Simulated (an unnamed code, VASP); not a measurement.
SnS2: VASP beside the unnamed code

```
Sn S
1.0
     3.67570    0.00000    0.00000
    -1.83785    3.18325    0.00000
     0.00000    0.00000    5.56709
Sn S
1 2
Direct
  0.00000 0.00000 0.00000
  0.66667 0.33333 0.72870
  0.33333 0.66667 0.27130
```

Change from the starting cell: volume scaled by 1.06, ions relaxed.

Alike in both runs: task relaxation of the atoms; functional PBE; k mesh 14 × 14 × 8; occupations fermi-dirac, width 0.02 eV; no spin polarisation.

|  | VASP | unnamed code |
| --- | --- | --- |
| version | VASP 6.6.1 | unnamed code |
| potentials or method | VASP PAW PBE potentials, release 64 (Sn_d, S) | plane-wave PAW, scalar-relativistic |
| plane-wave cutoff (eV) | 450 | 420 |
| valence electrons in the cell | 26 | 26 |

```tsv
	VASP	unnamed code	unnamed code less VASP
gap on the k mesh at the Fermi level, each at its own relaxed structure (eV)	1.02	1.01	-0.015
```

The unnamed code's warnings: stress scf threshold loose.

Time and hardware:

|  | VASP | unnamed code |
| --- | --- | --- |
| wall time | not given | 18 s |
| run on | 4 cores (one MPI rank each) | 1 thread |
| processor | Intel Xeon Platinum 8488C (Sapphire Rapids) | Intel Xeon 6975P-C (Granite Rapids) |
| launch command | `mpirun -np 4 vasp_std > vasp.out` | `dft run input.yaml --threads 1 --pin off --max-ram 3072MiB --backend cpu --events-out ev --progress --plain --runs-dir out` |

Each run was timed once on a host shared with other jobs, which can slow it. The unnamed code's time covers its whole relaxation, of 4 steps. The unnamed code was a development build. These times show the scale of the cost.
